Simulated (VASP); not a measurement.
NiO:

```
Ni O
1.0
     2.94991    0.00000    0.00000
    -1.47496    2.55470    0.00000
     0.00000    0.00000    7.22577
Ni O
3 3
Direct
  0.00000 0.00000 0.00000
  0.33333 0.66667 0.33333
  0.66667 0.33333 0.66667
  0.66667 0.33333 0.16667
  0.00000 0.00000 0.50000
  0.33333 0.66667 0.83333
```

* Program: VASP 6.6.1
* Task: relaxation of cell and atoms
* Functional: PBEsol
* Potentials or basis: VASP PAW PBE potentials, release 64 (Ni, O)
* Cutoff: 600 eV
* k mesh: 12 × 12 × 6
* Occupations: gaussian, width 0.1 eV
* Spin: collinear spin, ferromagnetic start
* Starting moments: [1.42, 1.42, 1.42, 0.28, 0.28, 0.28] μB

At the start: pressure -7.5 GPa; volume 9.08 Å³/atom.

Task: How do energy, volume and symmetry change on relaxing?

Result: Over 7 steps the energy falls by 9.1 meV/atom and the volume is 8.61 Å³/atom (-5.1 %); space group Fm-3m (No. 225, to 0.1 Å) before and after; moment 2.26 μB per cell.

The path:
| step | energy change (eV) | largest force (eV/Å) | pressure (GPa) | volume (Å³) |
| --- | --- | --- | --- | --- |
| 1 | 0.0000 | 0.0000 | -7.47 | 54.45 |
| 2 | -0.0517 | 0.0000 | 2.16 | 51.19 |
| 3 | -0.0535 | 0.0000 | -1.28 | 51.96 |
| 4 | -0.0547 | 0.0000 | -0.05 | 51.67 |
| 5 | -0.0547 | 0.0000 | 0.20 | 51.62 |
| 6 | -0.0547 | 0.0000 | -0.18 | 51.70 |
| 7 | -0.0547 | 0.0000 | -0.01 | 51.66 |

Final structure:
```cif
data_structure
_symmetry_space_group_name_H-M 'P 1'
_symmetry_Int_Tables_number 1
_cell_length_a 2.8989
_cell_length_b 2.8989
_cell_length_c 7.0988
_cell_angle_alpha 90.000
_cell_angle_beta 90.000
_cell_angle_gamma 120.000
_cell_volume 51.66
loop_
_atom_site_label
_atom_site_type_symbol
_atom_site_fract_x
_atom_site_fract_y
_atom_site_fract_z
_atom_site_occupancy
Ni1 Ni 0.00000 0.00000 0.00000 1
Ni2 Ni 0.33333 0.66667 0.33333 1
Ni3 Ni 0.66667 0.33333 0.66667 1
O1 O 0.66667 0.33333 0.16667 1
O2 O 0.00000 0.00000 0.50000 1
O3 O 0.33333 0.66667 0.83333 1
```

Caveat: the PAW data sets were made with another functional, which shifts forces and pressure a little.

Run time: the PBEsol cell relaxation behind this (6 atoms in its input) took 18 min of wall time on 4 MPI ranks of virtual AMD Turin. The command was `mpirun -np 4 vasp_std > vasp.out`. The host was shared with other jobs, which can slow a run.
